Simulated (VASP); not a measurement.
# Li2Se (Fm-3m) in VASP: notebook

Runs on Li2Se. Level: PBEsol. Tasks: single point.

Everything below comes from runs of VASP 6.6.1. Logs are shortened: lines on timing, memory, paths and dates and some standing lists are left out, and cuts for length are marked.

## 1. The cell of the first run

It takes space group Fm-3m (No. 225, cubic). The conventional cell has a = 6.084 Å, b = 6.084 Å, c = 6.084 Å, α = 90.00°, β = 90.00°, γ = 90.00°. Se (site symmetry m-3m) has 8 Li at 2.63 Å within 3.5 Å. Li (site symmetry -43m) has 4 Se at 2.63 Å and 6 Li at 3.04 Å within 3.5 Å.

## 2. Single point, PBEsol (volume scaled by 1.04)

Input file INCAR:

```
  ALGO = Normal
  EDIFF = 1E-6
  ENCUT = 750
  GGA = PS
  GGA_COMPAT = F
  ISIF = 2
  ISMEAR = -1
  LASPH = T
  LCHARG = F
  LREAL = F
  LWAVE = F
  NBANDS = 13
  NELM = 120
  PREC = Accurate
  SIGMA = 0.05
```

Input file KPOINTS:

```
k-points
0
Gamma
  8 8 8
```

Input file POSCAR:

```
Li2Se
1.0
    0.0000000000      3.0420111100      3.0420111100
    3.0420111100      0.0000000000      3.0420111100
    3.0420111100      3.0420111100      0.0000000000
Se Li
1 2
Direct
    0.0000000000      0.0000000000      0.0000000000
    0.7500000000      0.7500000000      0.7500000000
    0.2500000000      0.2500000000      0.2500000000
```

Potentials or basis: VASP PAW PBE potentials, release 64 (Se, Li_sv).

The run is started by

```
$ cat potpaw_PBE.64/Se/POTCAR potpaw_PBE.64/Li_sv/POTCAR > POTCAR
$ mpirun -np 1 vasp_std > vasp.out
```

OUTCAR:

```text
EDIFF = 1E-6
   ENCUT = 750
   GGA = PS
   ISIF = 2
   ISMEAR = -1
   LASPH = T
   LREAL = F
   NELM = 120
   PREC = Accurate

 ion  position               nearest neighbor table
   1  0.000  0.000  0.000-   2 2.63   2 2.63   2 2.63   3 2.63   3 2.63   3 2.63   3 2.63   2 2.63

   2  0.750  0.750  0.750-   1 2.63   1 2.63   1 2.63   1 2.63
   3  0.250  0.250  0.250-   1 2.63   1 2.63   1 2.63   1 2.63

  LATTYP: Found a face centered cubic cell.
 ALAT       =     6.0840222200

  Lattice vectors:

 A1 = (   0.0000000000,   3.0420111100,   3.0420111100)
 A2 = (   3.0420111100,   0.0000000000,   3.0420111100)
 A3 = (   3.0420111100,   3.0420111100,   0.0000000000)

Analysis of symmetry for initial positions (statically):
=====================================================================
 Subroutine PRICEL returns:
 Original cell was already a primitive cell.

 Routine SETGRP: Setting up the symmetry group for a
 face centered cubic supercell.

 Subroutine GETGRP returns: Found 48 space group operations
 (whereof 48 operations were pure point group operations)
 out of a pool of 48 trial point group operations.

The static configuration has the point symmetry O_h .

Analysis of symmetry for dynamics (positions and initial velocities):
=====================================================================
 Subroutine PRICEL returns:
 Original cell was already a primitive cell.

 Routine SETGRP: Setting up the symmetry group for a
 face centered cubic supercell.

 Subroutine GETGRP returns: Found 48 space group operations
 (whereof 48 operations were pure point group operations)
 out of a pool of 48 trial point group operations.

The dynamic configuration has the point symmetry O_h .

 Subroutine INISYM returns: Found 48 space group operations
 (whereof 48 operations are pure point group operations),
 and found     1 'primitive' translations

----------------------------------------------------------------------------------------

                                     Primitive cell

  volume of cell :      56.3005

  direct lattice vectors                    reciprocal lattice vectors
     0.000000000  3.042011110  3.042011110    -0.164364949  0.164364949  0.164364949
     3.042011110  0.000000000  3.042011110     0.164364949 -0.164364949  0.164364949
     3.042011110  3.042011110  0.000000000     0.164364949  0.164364949 -0.164364949

  length of vectors
     4.302053369  4.302053369  4.302053369     0.284688442  0.284688442  0.284688442

  position of ions in fractional coordinates (direct lattice)
     0.000000000  0.000000000  0.000000000
     0.750000000  0.750000000  0.750000000
     0.250000000  0.250000000  0.250000000

  ion indices of the primitive-cell ions
   primitive index   ion index
                 1           1
                 2           2
                 3           3

----------------------------------------------------------------------------------------

 KPOINTS: k-points

Automatic generation of k-mesh.
 Grid dimensions read from file:
 generate k-points for:    8    8    8

 Generating k-lattice:

  Cartesian coordinates                     Fractional coordinates (reciprocal lattice)
    -0.020545619  0.020545619  0.020545619     0.125000000  0.000000000  0.000000000
     0.020545619 -0.020545619  0.020545619     0.000000000  0.125000000  0.000000000
     0.020545619  0.020545619 -0.020545619     0.000000000  0.000000000  0.125000000

  Length of vectors
     0.035586055  0.035586055  0.035586055

  Shift w.r.t. Gamma in fractional coordinates (k-lattice)
     0.000000000  0.000000000  0.000000000

 Subroutine IBZKPT returns following result:
 ===========================================

 Found     29 irreducible k-points:

 Following reciprocal coordinates:
            Coordinates               Weight
  0.000000  0.000000  0.000000      1.000000
  0.125000  0.000000  0.000000      8.000000
  0.250000  0.000000  0.000000      8.000000
  0.375000  0.000000  0.000000      8.000000
  0.500000  0.000000  0.000000      4.000000
  0.125000  0.125000  0.000000      6.000000
[... 16 lines left out ...]
  0.500000  0.250000  0.125000     48.000000
 -0.375000  0.250000  0.125000     24.000000
 [... further k-points ...]
   k-points           NKPTS =     29   k-points in BZ     NKDIM =     29   number of bands    NBANDS=     13
   number of dos      NEDOS =    301   number of ions     NIONS =      3
   total plane-waves  NPLWV =  64000
   dimension x,y,z NGX =    40 NGY =   40 NGZ =   40
   dimension x,y,z NGXF=    80 NGYF=   80 NGZF=   80
   ions per type =               1   2
   NGX,Y,Z   is equivalent  to a cutoff of  15.46, 15.46, 15.46 a.u.
   NGXF,Y,Z  is equivalent  to a cutoff of  30.91, 30.91, 30.91 a.u.
 SYSTEM =  unknown system
   PREC   = accura    normal or accurate (medium, high low for compatibility)
   ISTART =      0    job   : 0-new  1-cont  2-samecut
   ICHARG =      2    charge: 1-file 2-atom 10-const
   ISPIN  =      1    spin polarized calculation?
   LNONCOLLINEAR =      F non collinear calculations
   LSORBIT =      F    spin-orbit coupling
   LASPH  =      T    aspherical Exc in radial PAW
   ENCUT  =  750.0 eV  55.12 Ry    7.42 a.u.   9.61  9.61  9.61*2*pi/ulx,y,z
   NELM   =    120;   NELMIN=  2; NELMDL= -5     # of ELM steps
   EDIFF  = 0.1E-05   stopping-criterion for ELM
   LREAL  =      F    real-space projection
   EDIFFG = 0.1E-04   stopping-criterion for IOM
   NSW    =      0    number of steps for IOM
   IBRION =     -1    ionic relax: 0-MD 1-quasi-New 2-CG
   NFREE  =      0    steps in history (QN), initial steepest desc. (CG)
   ISIF   =      2    stress and relaxation
   ISYM   =      2    0-nonsym 1-usesym 2-fastsym
   POTIM  = 0.5000    time-step for ionic-motion
   TEBEG  =    0.0;   TEEND  =   0.0 temperature during run
   PSTRESS=    0.0 pullay stress
   NELECT =      12.0000    total number of electrons
   NUPDOWN=      -1.0000    fix difference up-down
   EMIN   =  10.00;   EMAX   =-10.00  energy-range for DOS
   EFERMI =   0.00;   METHOD = LEGACY
   ISMEAR =    -1;   SIGMA  =   0.05  broadening in eV -4-tet -1-fermi 0-gaus
   EFERMI_NEDOS =   21; number of points for ismear=-14 and -15
   IALGO  =     38    algorithm
   IMIX   =      4    mixing-type and parameters
     AMIX     =   0.40;   BMIX     =  1.00
     AMIX_MAG =   1.60;   BMIX_MAG =  1.00
  volume/ion in A,a.u.               =      18.77       126.64
  Fermi-wavevector in a.u.,A,eV,Ry     =   0.977908  1.847977 13.011294  0.956303
  Thomas-Fermi vector in A             =   2.108642
   LORBIT       =      0    0 simple, 1 ext, 2 COOP (PROOUT), +10 PAW based schemes
   GGA     = PS    functional components
   LHFCALC =     F    Hartree Fock is set to
   AEXX    =    0.0000 exact exchange contribution
   IVDW    =     0    specifies the selected vdW correction
   LEPSILON=     F    determine dielectric tensor
   LRPA    =     F    only Hartree local field effects (RPA)
 non-spin polarized calculation
  energy-cutoff  :      750.00
  volume of cell :       56.30
 maximum number of plane-waves:      2685
 NGX is ok and might be reduce to    40
   NGX = 19   NGY = 19   NGZ = 19

 number of electron      12.0000003 magnetization

 Free energy of the ion-electron system (eV)
  ---------------------------------------------------
  ext. energy  EPLUGINS =         0.00000000
  ---------------------------------------------------
  free energy    TOTEN  =       -11.53510881 eV

  energy without entropy =      -11.53510881  energy(sigma->0) =      -11.53510881

 E-fermi :   1.8253     XC(G=0):  -8.2365

 val. band max:        0.7025996391   @ k =   0.0000   0.0000   0.0000
 cond. band min:       3.5673648501   @ k =   0.5000   0.5000   0.0000
 fundamental gap:      2.8647652110
 Fermi energy:         1.8252785905

 k-point     1 :       0.0000    0.0000    0.0000
  band No.  band energies     occupation
      1     -43.3847      2.00000
      2     -43.3630      2.00000
      3     -10.6063      2.00000
      4       0.7026      2.00000
      5       0.7026      2.00000
      6       0.7026      2.00000
      7       3.7825      0.00000
      8       6.2494      0.00000
      9       6.2494      0.00000
     10       6.2494      0.00000
     11      11.1192      0.00000
     12      11.1192      0.00000
     13      11.3565      0.00000

 k-point     2 :       0.1250    0.0000    0.0000
  band No.  band energies     occupation
      1     -43.3838      2.00000
      2     -43.3638      2.00000
      3     -10.5611      2.00000
      4       0.0627      2.00000
      5       0.6154      2.00000
      6       0.6154      2.00000
      7       4.2833      0.00000
      8       6.4690      0.00000
      9       6.4690      0.00000
     10       6.5775      0.00000
     11       9.9059      0.00000
     12       9.9059      0.00000
     13      11.4346      0.00000

 k-point     3 :       0.2500    0.0000    0.0000
  band No.  band energies     occupation
      1     -43.3814      2.00000
      2     -43.3660      2.00000
      3     -10.4467      2.00000
      4      -1.0065      2.00000
      5       0.4277      2.00000
      6       0.4277      2.00000
      7       4.9640      0.00000
      8       6.7680      0.00000
      9       6.7680      0.00000
     10       7.3776      0.00000
     11       9.5567      0.00000
     12       9.5567      0.00000
     13      11.7394      0.00000

 k-point     4 :       0.3750    0.0000    0.0000
  band No.  band energies     occupation
      1     -43.3777      2.00000
      2     -43.3694      2.00000
      3     -10.3235      2.00000
      4      -1.8122      2.00000
      5       0.2645      2.00000
      6       0.2645      2.00000
      7       5.4070      0.00000
      8       6.6745      0.00000
      9       6.6745      0.00000
     10       8.0697      0.00000
     11      10.5305      0.00000
     12      10.5305      0.00000
     13      12.3136      0.00000

 k-point     5 :       0.5000    0.0000    0.0000
  band No.  band energies     occupation
      1     -43.3735      2.00000
      2     -43.3735      2.00000
      3     -10.2696      2.00000
      4      -2.1062      2.00000
      5       0.2027      2.00000
      6       0.2027      2.00000
      7       5.5689      0.00000
      8       6.5687      0.00000
      9       6.5687      0.00000
     10       8.3149      0.00000
     11      11.8818      0.00000
     12      11.8818      0.00000
     13      13.0753      0.00000
[... 257 lines left out ...]
 k-point    22 :       0.3750    0.2500    0.1250
  band No.  band energies     occupation
      1     -43.3798      2.00000
      2     -43.3674      2.00000
      3     -10.3604      2.00000
      4      -1.1321      2.00000
      5      -0.2776      2.00000
      6       0.1823      2.00000
      7       5.2900      0.00000
      8       6.8873      0.00000
      9       6.9680      0.00000
     10       8.0101      0.00000
     11       8.8120      0.00000
     12      11.7555      0.00000
     13      13.2311      0.00000

 k-point    23 :       0.5000    0.2500    0.1250
  band No.  band energies     occupation
      1     -43.3768      2.00000
      2     -43.3701      2.00000
      3     -10.2599      2.00000
      4      -1.6139      2.00000
      5      -0.5220      2.00000
      6      -0.0477      2.00000
      7       5.6959      0.00000
      8       6.5127      0.00000
      9       7.7836      0.00000
     10       8.2592      0.00000
     11       9.7397      0.00000
     12      11.6363      0.00000
     13      13.3906      0.00000

 k-point    24 :      -0.3750    0.2500    0.1250
  band No.  band energies     occupation
      1     -43.3734      2.00000
      2     -43.3734      2.00000
      3     -10.2164      2.00000
      4      -1.8195      2.00000
      5      -0.5557      2.00000
      6      -0.1832      2.00000
      7       5.9580      0.00000
      8       6.2509      0.00000
      9       8.1542      0.00000
     10       8.8168      0.00000
     11       9.8432      0.00000
     12      11.1112      0.00000
     13      13.0652      0.00000

 [... further k-points ...]
[... 5 lines left out ...]
  --------------------------------------------------------------------------------------
  -------------------------------------------------------------------------------------
  Total       -0.7506363     -0.7506363     -0.7506363      0.0000000      0.0000000      0.0000000
  in kB      -21.3613030    -21.3613030    -21.3613030      0.0000000      0.0000000      0.0000000
  external PRESSURE =     -21.3613030 kB  Pullay stress =       0.0000000 kB

 VOLUME and BASIS-vectors are now :
 -----------------------------------------------------------------------------
  energy-cutoff  :      750.00
  volume of cell :       56.30
      direct lattice vectors                 reciprocal lattice vectors
     0.000000000  3.042011110  3.042011110    -0.164364949  0.164364949  0.164364949
     3.042011110  0.000000000  3.042011110     0.164364949 -0.164364949  0.164364949
     3.042011110  3.042011110  0.000000000     0.164364949  0.164364949 -0.164364949

 POSITION                                       TOTAL-FORCE (eV/Angst)
 -----------------------------------------------------------------------------------
      0.00000      0.00000      0.00000         0.000000     -0.000000     -0.000000
      4.56302      4.56302      4.56302        -0.000000     -0.000000     -0.000000
      1.52101      1.52101      1.52101         0.000000      0.000000      0.000000
 -----------------------------------------------------------------------------------
    total drift:                                0.000000     -0.000000      0.000000

  FREE ENERGIE OF THE ION-ELECTRON SYSTEM (eV)
  ---------------------------------------------------
  free  energy   TOTEN  =       -11.5351088074 eV

  energy  without entropy=      -11.5351088074  energy(sigma->0) =      -11.53510881
```

Run time: 25 s. Hardware: 1 thread of AMD EPYC 9R45 (Zen 5), shared host; peak memory 0.22 GiB.

Results:

* Free energy: -11.5351 eV
* Pressure: -2.1 GPa
* Band gap on the k mesh: 2.86 eV, indirect (least direct gap 3.08 eV)

Levels at points of the mesh, in eV from the valence-band top:
```tsv
k point	band 3	band 4	band 5	band 6	band 7	band 8	band 9	band 10
(0.00, 0.00, 0.00)	-11.31	0.00	0.00	0.00	3.08	5.55	5.55	5.55
(0.50, 0.00, 0.00)	-10.97	-2.81	-0.50	-0.50	4.87	5.87	5.87	7.61
(0.50, 0.50, 0.00)	-10.87	-2.21	-1.37	-1.37	2.86	6.02	9.96	9.96
```

Caveat: the cell differs from its parent crystal (volume scaled by 1.04); the PAW data sets were made with another functional, which shifts forces and pressure a little. A k mesh can miss the band edges.

## 3. Single point, PBEsol

This run uses another cell than the first one, of 16.96 Å³/atom, 0.904 times its volume.

Input file INCAR:

```
ALGO     = Normal         # electronic algorithm
EDIFF    = 1E-6           # SCF threshold, eV
ENCUT    = 750            # plane-wave cutoff, eV
GGA      = PS             # functional
GGA_COMPAT= F            
ISIF     = 2              # what is computed and relaxed
ISMEAR   = -1             # smearing method
LASPH    = T              # aspherical terms in the spheres
LCHARG   = T              # write CHGCAR
LELF     = T              # ELF
LREAL    = F              # projectors in reciprocal space
LVHAR    = T            
LWAVE    = F              # write WAVECAR
NBANDS   = 13             # bands
NELM     = 120            # most SCF steps
PREC     = Accurate       # precision mode
SIGMA    = 0.05           # smearing width, eV
```

KPOINTS is that of step 2.

Input file POSCAR:

```
Li2Se
1.0
    0.0000000000      2.9412072914      2.9412072914
    2.9412072914      0.0000000000      2.9412072914
    2.9412072914      2.9412072914      0.0000000000
Se Li
1 2
Direct
    0.0000000000      0.0000000000      0.0000000000
    0.7500000000      0.7500000000      0.7500000000
    0.2500000000      0.2500000000      0.2500000000
```

Potentials or basis: VASP PAW PBE potentials, release 64 (Se, Li_sv).

The run is started by

```
$ cat potpaw_PBE.64/Se/POTCAR potpaw_PBE.64/Li_sv/POTCAR > POTCAR
$ mpirun -np 1 vasp_std > vasp.out
```

Run time: 21 s. Hardware: 1 thread of Intel Xeon 6975P-C (Granite Rapids), shared host; peak memory 0.24 GiB.

It converged, with:

* Free energy: -11.5530 eV
* Pressure: 1.2 GPa
* Band gap on the k mesh: 2.78 eV, indirect (least direct gap 3.50 eV)

Levels at points of the mesh, in eV from the valence-band top:
```
           k point  band 2  band 3  band 4  band 5  band 6  band 7  band 8  band 9  band 10  band 11
(0.00, 0.00, 0.00)  -43.89  -11.58    0.00    0.00    0.00    3.50    5.59    5.59     5.59    10.73
(0.50, 0.00, 0.00)  -43.91  -11.17   -3.16   -0.58   -0.58    5.28    5.91    5.91     8.04    11.78
(0.50, 0.50, 0.00)  -43.90  -11.04   -2.44   -1.58   -1.58    2.78    6.28   10.63    10.63    11.96
```

Caveat: the PAW data sets were made with another functional, which shifts forces and pressure a little. A k mesh can miss the band edges.
